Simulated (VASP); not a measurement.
# Si6Sn (P-6m2) in VASP: single point with PBE

Aim: the single point of Si6Sn with PBE.

Everything below comes from runs of VASP 6.6.1. Logs are shortened: lines on timing, memory, paths and dates and some standing lists are left out, and cuts for length are marked.

**1. The cell of the first run**

It takes space group P-6m2 (No. 187, hexagonal). The conventional cell has a = 6.532 Å, b = 6.532 Å, c = 6.546 Å, α = 90.00°, β = 90.00°, γ = 120.00°. Within 3.2 Å of Si (site symmetry 3m) lie 4 Si at 2.40 to 2.82 Å. Si (site symmetry mm2) has 5 Si at 2.26 to 2.61 Å within 3.0 Å. Within 3.0 Å of Si (site symmetry -6m2) lie 3 Si at 2.26 Å. Sn (site symmetry -6m2) has 15 Si at 3.29 to 4.21 Å within 4.3 Å.

The cell was generated, and may not be a known phase.

**2. Single point, PBE**

The input, INCAR:

```
SYSTEM = Si6Sn
ALGO = Normal
EDIFF = 1E-6
ENCUT = 500
GGA = PE
GGA_COMPAT = .False.
ISIF = 2
ISMEAR = 0
LASPH = .True.
LCHARG = .False.
LREAL = .False.
LWAVE = .False.
NBANDS = 28
NELM = 120
PREC = Accurate
SIGMA = 0.2
```

The input, KPOINTS:

```
k-points
0
Gamma
  4 4 3
  0 0 0
```

The input, POSCAR:

```
Si6Sn
1.0
    6.5317618084      0.0000000000      0.0000000000
   -3.2658809042      5.6566716575      0.0000000000
    0.0000000000      0.0000000000      6.5462247909
Si Sn
6 1
Direct
    0.0000000000      0.0000000000      0.2151106421
    0.0000000000      0.0000000000      0.7848893579
    0.1331810569      0.8668189431      0.5000000000
    0.1331810569      0.2663621139      0.5000000000
    0.7336378861      0.8668189431      0.5000000000
    0.3333333333      0.6666666667      0.5000000000
    0.6666666667      0.3333333333      0.5000000000
```

Potentials or basis: VASP PAW PBE potentials, release 64 (Si, Sn_d).

Launch:

```sh
$ cat potpaw_PBE.64/Si/POTCAR potpaw_PBE.64/Sn_d/POTCAR > POTCAR
$ mpirun -np 1 vasp_std > vasp.out
```

OUTCAR:

```text
SYSTEM = Si6Sn
   EDIFF = 1E-6
   ENCUT = 500
   GGA = PE
   ISIF = 2
   ISMEAR = 0
   LASPH = .True.
   LREAL = .False.
   NELM = 120
   PREC = Accurate

 ion  position               nearest neighbor table
   1  0.000  0.000  0.215-   3 2.40   4 2.40   5 2.40   2 2.82
   2  0.000  0.000  0.785-   3 2.40   4 2.40   5 2.40   1 2.82
   3  0.133  0.867  0.500-   6 2.26   2 2.40   1 2.40   4 2.61   5 2.61   7 3.29   7 3.29
   4  0.133  0.266  0.500-   6 2.26   2 2.40   1 2.40   5 2.61   3 2.61   7 3.29   7 3.29
   5  0.734  0.867  0.500-   6 2.26   2 2.40   1 2.40   4 2.61   3 2.61   7 3.29   7 3.29
   6  0.333  0.667  0.500-   4 2.26   3 2.26   5 2.26
   7  0.667  0.333  0.500-   5 3.29   4 3.29   3 3.29   3 3.29   5 3.29   4 3.29

  LATTYP: Found a hexagonal cell.
 ALAT       =     6.5317618084
 C/A-ratio  =     1.0022142544

  Lattice vectors:

 A1 = (   6.5317618084,   0.0000000000,   0.0000000000)
 A2 = (  -3.2658809042,   5.6566716575,   0.0000000000)
 A3 = (   0.0000000000,   0.0000000000,   6.5462247909)

Analysis of symmetry for initial positions (statically):
=====================================================================
 Subroutine PRICEL returns:
 Original cell was already a primitive cell.

 Routine SETGRP: Setting up the symmetry group for a
 hexagonal supercell.

 Subroutine GETGRP returns: Found 12 space group operations
 (whereof 12 operations were pure point group operations)
 out of a pool of 24 trial point group operations.

The static configuration has the point symmetry D_3h.

Analysis of symmetry for dynamics (positions and initial velocities):
=====================================================================
 Subroutine PRICEL returns:
 Original cell was already a primitive cell.

 Routine SETGRP: Setting up the symmetry group for a
 hexagonal supercell.

 Subroutine GETGRP returns: Found 12 space group operations
 (whereof 12 operations were pure point group operations)
 out of a pool of 24 trial point group operations.

The dynamic configuration has the point symmetry D_3h.

 Subroutine INISYM returns: Found 12 space group operations
 (whereof 12 operations are pure point group operations),
 and found     1 'primitive' translations

----------------------------------------------------------------------------------------

                                     Primitive cell

  volume of cell :     241.8701

  direct lattice vectors                    reciprocal lattice vectors
     6.531761808  0.000000000  0.000000000     0.153098051  0.088391201  0.000000000
    -3.265880904  5.656671657  0.000000000     0.000000000  0.176782401  0.000000000
     0.000000000  0.000000000  6.546224791     0.000000000  0.000000000  0.152759802

  length of vectors
     6.531761808  6.531761808  6.546224791     0.176782401  0.176782401  0.152759802

  position of ions in fractional coordinates (direct lattice)
     0.000000000  0.000000000  0.215110642
     0.000000000  0.000000000  0.784889358
     0.133181057  0.866818943  0.500000000
     0.133181057  0.266362114  0.500000000
     0.733637886  0.866818943  0.500000000
     0.333333333  0.666666667  0.500000000
     0.666666667  0.333333333  0.500000000

  ion indices of the primitive-cell ions
   primitive index   ion index
                 1           1
                 2           2
                 3           3
                 4           4
                 5           5
                 6           6
                 7           7

----------------------------------------------------------------------------------------

 KPOINTS: k-points

Automatic generation of k-mesh.
 Grid dimensions read from file:
 generate k-points for:    4    4    3

 Generating k-lattice:

  Cartesian coordinates                     Fractional coordinates (reciprocal lattice)
     0.038274513  0.022097800  0.000000000     0.250000000  0.000000000  0.000000000
     0.000000000  0.044195600  0.000000000     0.000000000  0.250000000  0.000000000
     0.000000000  0.000000000  0.050919934     0.000000000  0.000000000  0.333333333

  Length of vectors
     0.044195600  0.044195600  0.050919934

  Shift w.r.t. Gamma in fractional coordinates (k-lattice)
     0.000000000  0.000000000  0.000000000

 Subroutine IBZKPT returns following result:
 ===========================================

 Found      8 irreducible k-points:

 Following reciprocal coordinates:
            Coordinates               Weight
  0.000000  0.000000  0.000000      1.000000
  0.250000  0.000000  0.000000      6.000000
  0.500000  0.000000  0.000000      3.000000
  0.250000  0.250000  0.000000      6.000000
  0.000000  0.000000  0.333333      2.000000
  0.250000  0.000000  0.333333     12.000000
  0.500000  0.000000  0.333333      6.000000
  0.250000  0.250000  0.333333     12.000000
   k-points           NKPTS =      8   k-points in BZ     NKDIM =      8   number of bands    NBANDS=     28
   number of dos      NEDOS =    301   number of ions     NIONS =      7
   total plane-waves  NPLWV = 110592
   dimension x,y,z NGX =    48 NGY =   48 NGZ =   48
   dimension x,y,z NGXF=    96 NGYF=   96 NGZF=   96
   ions per type =               6   1
   NGX,Y,Z   is equivalent  to a cutoff of  12.22, 12.22, 12.19 a.u.
   NGXF,Y,Z  is equivalent  to a cutoff of  24.43, 24.43, 24.38 a.u.
 SYSTEM =  Si6Sn
   PREC   = accura    normal or accurate (medium, high low for compatibility)
   ISTART =      0    job   : 0-new  1-cont  2-samecut
   ICHARG =      2    charge: 1-file 2-atom 10-const
   ISPIN  =      1    spin polarized calculation?
   LNONCOLLINEAR =      F non collinear calculations
   LSORBIT =      F    spin-orbit coupling
   LASPH  =      T    aspherical Exc in radial PAW
   ENCUT  =  500.0 eV  36.75 Ry    6.06 a.u.  11.91 11.91 11.94*2*pi/ulx,y,z
   NELM   =    120;   NELMIN=  2; NELMDL= -5     # of ELM steps
   EDIFF  = 0.1E-05   stopping-criterion for ELM
   LREAL  =      F    real-space projection
   EDIFFG = 0.1E-04   stopping-criterion for IOM
   NSW    =      0    number of steps for IOM
   IBRION =     -1    ionic relax: 0-MD 1-quasi-New 2-CG
   NFREE  =      0    steps in history (QN), initial steepest desc. (CG)
   ISIF   =      2    stress and relaxation
   ISYM   =      2    0-nonsym 1-usesym 2-fastsym
   POTIM  = 0.5000    time-step for ionic-motion
   TEBEG  =    0.0;   TEEND  =   0.0 temperature during run
   PSTRESS=    0.0 pullay stress
   NELECT =      38.0000    total number of electrons
   NUPDOWN=      -1.0000    fix difference up-down
   EMIN   =  10.00;   EMAX   =-10.00  energy-range for DOS
   EFERMI =   0.00;   METHOD = LEGACY
   ISMEAR =     0;   SIGMA  =   0.20  broadening in eV -4-tet -1-fermi 0-gaus
   EFERMI_NEDOS =   21; number of points for ismear=-14 and -15
   IALGO  =     38    algorithm
   IMIX   =      4    mixing-type and parameters
     AMIX     =   0.40;   BMIX     =  1.00
     AMIX_MAG =   1.60;   BMIX_MAG =  1.00
  volume/ion in A,a.u.               =      34.55       233.17
  Fermi-wavevector in a.u.,A,eV,Ry     =   0.883369  1.669325 10.617171  0.780340
  Thomas-Fermi vector in A             =   2.004125
   LORBIT       =      0    0 simple, 1 ext, 2 COOP (PROOUT), +10 PAW based schemes
   GGA     = PE    functional components
   LHFCALC =     F    Hartree Fock is set to
   AEXX    =    0.0000 exact exchange contribution
   IVDW    =     0    specifies the selected vdW correction
   LEPSILON=     F    determine dielectric tensor
   LRPA    =     F    only Hartree local field effects (RPA)
 non-spin polarized calculation
 Gauss-broadening in eV      SIGMA  =   0.20
  energy-cutoff  :      500.00
  volume of cell :      241.87
 maximum number of plane-waves:      6152
 NGX is ok and might be reduce to    48

 number of electron      38.0000002 magnetization

 Free energy of the ion-electron system (eV)
  ---------------------------------------------------
  ext. energy  EPLUGINS =         0.00000000
  ---------------------------------------------------
  free energy    TOTEN  =       -30.49020098 eV

  energy without entropy =      -30.42064842  energy(sigma->0) =      -30.45542470

 E-fermi :   2.3011     XC(G=0):  -7.0557

 val. band max:        2.2307790177   @ k =   0.5000   0.0000   0.0000
 cond. band min:       2.3950952684   @ k =   0.0000   0.0000   0.0000
 fundamental gap:      0.1643162508
 Fermi energy:         2.3010883892

 k-point     1 :       0.0000    0.0000    0.0000
  band No.  band energies     occupation
      1     -19.5139      2.00000
      2     -19.4536      2.00000
      3     -19.4536      2.00000
      4     -19.2943      2.00000
      5     -19.2942      2.00000
      6      -9.7446      2.00000
[... 20 lines left out ...]
     27       5.5777      0.00000
     28       5.6645      0.00000

 k-point     2 :       0.2500    0.0000    0.0000
  band No.  band energies     occupation
      1     -19.5138      2.00000
      2     -19.4536      2.00000
      3     -19.4536      2.00000
      4     -19.2942      2.00000
      5     -19.2941      2.00000
      6      -9.6226      2.00000
[... 20 lines left out ...]
     27       5.9820      0.00000
     28       6.0074      0.00000

 k-point     3 :       0.5000    0.0000    0.0000
  band No.  band energies     occupation
      1     -19.5137      2.00000
      2     -19.4536      2.00000
      3     -19.4536      2.00000
      4     -19.2942      2.00000
      5     -19.2940      2.00000
      6      -9.4717      2.00000
[... 120 lines left out ...]
      3     -19.4536      2.00000
      4     -19.2943      2.00000
      5     -19.2940      2.00000
      6      -9.4145      2.00000
[... 20 lines left out ...]
     27       6.2005      0.00000
     28       6.2415      0.00000

 k-point     8 :       0.2500    0.2500    0.3333
  band No.  band energies     occupation
      1     -19.5137      2.00000
      2     -19.4536      2.00000
      3     -19.4536      2.00000
      4     -19.2942      2.00000
      5     -19.2940      2.00000
      6      -9.4171      2.00000
[... 20 lines left out ...]
     27       5.7659      0.00000
     28       6.3090      0.00000

------------------------ aborting loop because EDIFF is reached ----------------------------------------

  FORCE on cell =-STRESS in cart. coord.  units (eV):
  Direction    XX          YY          ZZ          XY          YZ          ZX
  --------------------------------------------------------------------------------------
  -------------------------------------------------------------------------------------
  Total       -0.0187519     -0.0187519     -0.0489073      0.0000000     -0.0000000      0.0000000
  in kB       -0.1242151     -0.1242151     -0.3239678      0.0000000     -0.0000000      0.0000000
  external PRESSURE =      -0.1907994 kB  Pullay stress =       0.0000000 kB

 VOLUME and BASIS-vectors are now :
 -----------------------------------------------------------------------------
  energy-cutoff  :      500.00
  volume of cell :      241.87
      direct lattice vectors                 reciprocal lattice vectors
     6.531761808  0.000000000  0.000000000     0.153098051  0.088391201  0.000000000
    -3.265880904  5.656671657  0.000000000     0.000000000  0.176782401  0.000000000
     0.000000000  0.000000000  6.546224791     0.000000000  0.000000000  0.152759802

 POSITION                                       TOTAL-FORCE (eV/Angst)
 -----------------------------------------------------------------------------------
      0.00000      0.00000      1.40816        -0.000000      0.000000      0.004881
      0.00000      0.00000      5.13806        -0.000000      0.000000     -0.004881
     -1.96102      4.90331      3.27311        -0.012545      0.007243     -0.000000
     -0.00000      1.50672      3.27311        -0.000000     -0.014485      0.000000
      1.96102      4.90331      3.27311         0.012545      0.007243     -0.000000
     -0.00000      3.77111      3.27311        -0.000000      0.000000      0.000000
      3.26588      1.88556      3.27311        -0.000000      0.000000      0.000000
 -----------------------------------------------------------------------------------
    total drift:                               -0.000000      0.000000      0.000000

  FREE ENERGIE OF THE ION-ELECTRON SYSTEM (eV)
  ---------------------------------------------------
  free  energy   TOTEN  =       -30.4902009770 eV

  energy  without entropy=      -30.4206484153  energy(sigma->0) =      -30.45542470
```

Run time: 50 s. Hardware: 1 thread of Intel Xeon 8481C, shared host; peak memory 0.32 GiB.

Results:

```
Free energy            : -30.4902 eV
Pressure               : 0.0 GPa
Largest force          : 0.014 eV/Å
Band gap on the k mesh : zero (bands 19 and 20 overlap by 0.59 eV)
```

Forces on the atoms (eV/Å):
```
Si   0.000  0.000  0.005
Si   0.000  0.000 -0.005
Si  -0.013  0.007  0.000
Si   0.000 -0.014  0.000
Si   0.013  0.007  0.000
Si   0.000  0.000  0.000
Sn   0.000  0.000  0.000
```

Caveat: semilocal functionals underestimate gaps, and a narrow one can read as zero; spin-orbit coupling is left out, which moves the levels of the heavy elements.

The gap in the log of VASP goes by the Fermi energy; the results here count the filled bands.